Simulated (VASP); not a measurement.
# AlN (F-43m) in VASP: vibrations by perturbation theory with LDA

Aim: the vibrations by perturbation theory of AlN with LDA.

Everything below comes from runs of VASP 6.6.1. Logs are shortened: lines on timing, memory, paths and dates and some standing lists are left out, and cuts for length are marked.

### 1 The cell of the first run

The structure is cubic, space group F-43m (No. 216). Conventional cell: a = 4.342 Å, b = 4.342 Å, c = 4.342 Å, α = 90.00°, β = 90.00°, γ = 90.00°. Within 2.5 Å of Al (site symmetry -43m) lie 4 N at 1.88 Å. N (site symmetry -43m) has 4 Al at 1.88 Å within 2.5 Å.

### 2 Vibrations by perturbation theory, LDA

The input, INCAR:

```
PREC = Accurate
ENCUT = 600
EDIFF = 1E-8
ISMEAR = 0
SIGMA = 0.01
LREAL = F
LASPH = T
NELM = 120
ALGO = Normal
ISIF = 2
LWAVE = F
LCHARG = F
GGA = CA
NBANDS = 11
IBRION = 8
NSW = 1
LEPSILON = T
GGA_COMPAT = F
```

The input, KPOINTS:

```
regular mesh
0
Gamma
  12 12 12
```

The input, POSCAR:

```
AlN
1.0
    0.0000000000      2.1710497590      2.1710497590
    2.1710497590      0.0000000000      2.1710497590
    2.1710497590      2.1710497590      0.0000000000
Al N
1 1
Direct
    0.0000000000      0.0000000000      0.0000000000
    0.2500000000      0.2500000000      0.2500000000
```

Potentials or basis: VASP PAW LDA potentials, release 64 (Al, N).

The run is started by

```
cat potpaw_LDA.64/Al/POTCAR potpaw_LDA.64/N/POTCAR > POTCAR
mpirun -np 1 vasp_std > vasp.out
```

OUTCAR:

```text
PREC = Accurate
   ENCUT = 600
   EDIFF = 1E-8
   ISMEAR = 0
   LREAL = F
   LASPH = T
   NELM = 120
   ISIF = 2
   GGA = CA
   IBRION = 8
   NSW = 1
   LEPSILON = T

 ion  position               nearest neighbor table
   1  0.000  0.000  0.000-   2 1.88   2 1.88   2 1.88   2 1.88
   2  0.250  0.250  0.250-   1 1.88   1 1.88   1 1.88   1 1.88

  LATTYP: Found a face centered cubic cell.
 ALAT       =     4.3420995180

  Lattice vectors:

 A1 = (   0.0000000000,   2.1710497590,   2.1710497590)
 A2 = (   2.1710497590,   0.0000000000,   2.1710497590)
 A3 = (   2.1710497590,   2.1710497590,   0.0000000000)

Analysis of symmetry for initial positions (statically):
=====================================================================
 Subroutine PRICEL returns:
 Original cell was already a primitive cell.

 Routine SETGRP: Setting up the symmetry group for a
 face centered cubic supercell.

 Subroutine GETGRP returns: Found 24 space group operations
 (whereof 24 operations were pure point group operations)
 out of a pool of 48 trial point group operations.

The static configuration has the point symmetry T_d .

Analysis of symmetry for dynamics (positions and initial velocities):
=====================================================================
 Subroutine PRICEL returns:
 Original cell was already a primitive cell.

 Routine SETGRP: Setting up the symmetry group for a
 face centered cubic supercell.

 Subroutine GETGRP returns: Found 24 space group operations
 (whereof 24 operations were pure point group operations)
 out of a pool of 48 trial point group operations.

The dynamic configuration has the point symmetry T_d .

 Subroutine INISYM returns: Found 24 space group operations
 (whereof 24 operations are pure point group operations),
 and found     1 'primitive' translations

----------------------------------------------------------------------------------------

                                     Primitive cell

  volume of cell :      20.4663

  direct lattice vectors                    reciprocal lattice vectors
     0.000000000  2.171049759  2.171049759    -0.230303335  0.230303335  0.230303335
     2.171049759  0.000000000  2.171049759     0.230303335 -0.230303335  0.230303335
     2.171049759  2.171049759  0.000000000     0.230303335  0.230303335 -0.230303335

  length of vectors
     3.070328014  3.070328014  3.070328014     0.398897077  0.398897077  0.398897077

  position of ions in fractional coordinates (direct lattice)
     0.000000000  0.000000000  0.000000000
     0.250000000  0.250000000  0.250000000

  ion indices of the primitive-cell ions
   primitive index   ion index
                 1           1
                 2           2

----------------------------------------------------------------------------------------

 KPOINTS: regular mesh

Automatic generation of k-mesh.
 Grid dimensions read from file:
 generate k-points for:   12   12   12

 Generating k-lattice:

  Cartesian coordinates                     Fractional coordinates (reciprocal lattice)
    -0.019191945  0.019191945  0.019191945     0.083333333  0.000000000  0.000000000
[... 486 lines left out ...]
  ---------------------------------------------------
  free energy    TOTEN  =        -0.21413899 eV

  energy without entropy =       -0.21413899

------------------------ aborting loop because EDIFF is reached ----------------------------------------

--------------------------------------- Ionic step        2  -------------------------------------------

------------------------ aborting loop because EDIFF is reached ----------------------------------------

--------------------------------------- Ionic step        3  -------------------------------------------

------------------------ aborting loop because EDIFF is reached ----------------------------------------

 PIEZOELECTRIC TENSOR FIELD DIRECTION 3  (e Angst)
 -----------------------------------------------------------------------------
    -0.00046 -0.77803  0.00000           ( -0.00000 -0.00824  0.00000)
    -0.77803 -0.00046  0.00000           ( -0.00824 -0.00000  0.00000)
     0.00000  0.00000  0.00043           (  0.00000  0.00000 -0.00000)

 PIEZOELECTRIC TENSOR FIELD DIRECTION 3  (C/m^2)
 -----------------------------------------------------------------------------
    -0.00036 -0.60907  0.00000
    -0.60907 -0.00036  0.00000
     0.00000  0.00000  0.00034

--------------------------------------- Ionic step        4  -------------------------------------------

------------------------ aborting loop because EDIFF is reached ----------------------------------------

[... ionic steps 5 to 6 ...]

--------------------------------------- Ionic step        7  -------------------------------------------

 Free energy of the ion-electron system (eV)
  ---------------------------------------------------
  ---------------------------------------------------
  free energy    TOTEN  =        -0.23484040 eV

  energy without entropy =       -0.23484040

------------------------ aborting loop because EDIFF is reached ----------------------------------------

 INTERNAL STRAIN TENSOR  FOR ION    2  DIRECTION 1   (eV/Angst):
 -----------------------------------------------------------------------------
    -0.00594  0.00000  0.00000
     0.00000  0.00327 -9.67698
     0.00000 -9.67698  0.00327

 MACROSCOPIC STATIC DIELECTRIC TENSOR (including local field effects in DFT)
 ------------------------------------------------------
           4.538401     0.000000    -0.000000
           0.000000     4.538401    -0.000000
          -0.000000     0.000000     4.538401
 ------------------------------------------------------

 PIEZOELECTRIC TENSOR (including local field effects)  for field in x, y, z        (e  Angst)
          XX          YY          ZZ          XY          YZ          ZX
  --------------------------------------------------------------------------------
  x    -0.00000    -0.00000     0.00000     0.00000    -0.77777     0.00000
  y     0.00000     0.00000     0.00000     0.00000     0.00000    -0.77777
  z    -0.00000    -0.00000    -0.00000    -0.77777     0.00000     0.00000

 PIEZOELECTRIC TENSOR (including local field effects)  for field in x, y, z        (C/m^2)
          XX          YY          ZZ          XY          YZ          ZX
  --------------------------------------------------------------------------------
  x    -0.00000    -0.00000     0.00000     0.00000    -0.60887     0.00000
  y     0.00000     0.00000     0.00000     0.00000     0.00000    -0.60887
  z    -0.00000    -0.00000    -0.00000    -0.60887     0.00000     0.00000

 BORN EFFECTIVE CHARGES (including local field effects) (in |e|, cummulative output)
 ---------------------------------------------------------------------------------
 ion    1
    1     2.52973     0.00000     0.00000
    2     0.00000     2.52973    -0.00000
    3     0.00000     0.00000     2.52973
 ion    2
    1    -2.52973     0.00000     0.00000
    2    -0.00000    -2.52973     0.00000
    3    -0.00000    -0.00000    -2.52973

 INTERNAL STRAIN TENSOR FOR ION    2 for displacements in x,y,z  (eV/Angst):
          X           Y           Z          XY          YZ          ZX
  --------------------------------------------------------------------------------
  x    -0.00000     0.00000     0.00000     0.00000    -9.67698     0.00000
  y     0.00000    -0.00000     0.00000     0.00000     0.00000    -9.67698
  z     0.00000     0.00000    -0.00000    -9.67698     0.00000     0.00000

 SECOND DERIVATIVES (NOT SYMMETRIZED)
 ------------------------------------
               1X          1Y          1Z          2X          2Y          2Z
  1X   -15.243514    0.000000    0.000000   15.243514    0.000000    0.000000
  1Y     0.000000  -15.243514    0.000000    0.000000   15.243514    0.000000
  1Z     0.000000    0.000000  -15.243514    0.000000    0.000000   15.243514
  2X    15.243956    0.000000    0.000000  -15.243956    0.000000    0.000000
  2Y     0.000000   15.243956    0.000000    0.000000  -15.243956    0.000000
  2Z     0.000000    0.000000   15.243956    0.000000    0.000000  -15.243956

 Eigenvectors and eigenvalues of the dynamical matrix
 ----------------------------------------------------

   1 f  =   20.104137 THz   126.318020 2PiTHz  670.601838 cm-1    83.143994 meV
             X         Y         Z           dx          dy          dz
      0.000000  0.000000  0.000000     0.000000    0.000000   -0.584492
      1.085525  1.085525  1.085525     0.000000    0.000000    0.811399
[... 21 lines left out ...]
   6 f/i=    0.000138 THz     0.000868 2PiTHz    0.004606 cm-1     0.000571 meV
             X         Y         Z           dx          dy          dz
      0.000000  0.000000  0.000000     0.716331   -0.324650    0.199602
      1.085525  1.085525  1.085525     0.516010   -0.233862    0.143784

--------------------------------------------------------------------------------------------------------

 MACROSCOPIC STATIC DIELECTRIC TENSOR IONIC CONTRIBUTION
 ------------------------------------------------------
           3.711804    -0.000000    -0.000000
          -0.000000     3.711804    -0.000000
          -0.000000    -0.000000     3.711804
 ------------------------------------------------------

 ELASTIC MODULI CONTR FROM IONIC RELAXATION (kBar)
 Direction    XX          YY          ZZ          XY          YZ          ZX
 --------------------------------------------------------------------------------
 XX          -0.0000      0.0000     -0.0000      0.0000     -0.0000     -0.0000
 YY          -0.0000     -0.0000      0.0000      0.0000      0.0000     -0.0000
 ZZ          -0.0000      0.0000     -0.0000     -0.0000     -0.0000     -0.0000
 XY           0.0000      0.0000     -0.0000   -452.9197      0.0000      0.0000
 YZ          -0.0000      0.0000     -0.0000      0.0000   -452.9197      0.0000
 ZX          -0.0000     -0.0000     -0.0000      0.0000      0.0000   -452.9197
 --------------------------------------------------------------------------------

 PIEZOELECTRIC TENSOR IONIC CONTR  for field in x, y, z        (C/m^2)
          XX          YY          ZZ          XY          YZ          ZX
  --------------------------------------------------------------------------------
  x     0.00000    -0.00000     0.00000    -0.00000     1.22004    -0.00000
  y     0.00000     0.00000     0.00000    -0.00000    -0.00000     1.22004
  z    -0.00000    -0.00000     0.00000     1.22004    -0.00000    -0.00000
```

Wall time 7.2 min (1 thread of Intel Xeon 8481C, shared host); peak memory 0.3 GiB.

Results:

- Electronic dielectric tensor (diagonal): 4.54
- Born charges (mean of the diagonal): Al +2.53; N -2.53 e
- Highest phonon frequency at Γ, LO-TO splitting left out: 671 cm⁻¹

Phonon frequencies in cm⁻¹ (negative: imaginary):
```csv
q point,frequencies
"(0.000, 0.000, 0.000)",0 0 0 671 671 671
```

Electronic dielectric tensor:
```
4.54 0.00 0.00
0.00 4.54 0.00
0.00 0.00 4.54
```

Born effective charge tensors (e):
atom 1, Al
```
2.53 0.00 0.00
0.00 2.53 0.00
0.00 0.00 2.53
```
atom 2, N
```
-2.53  0.00  0.00
 0.00 -2.53  0.00
 0.00  0.00 -2.53
```
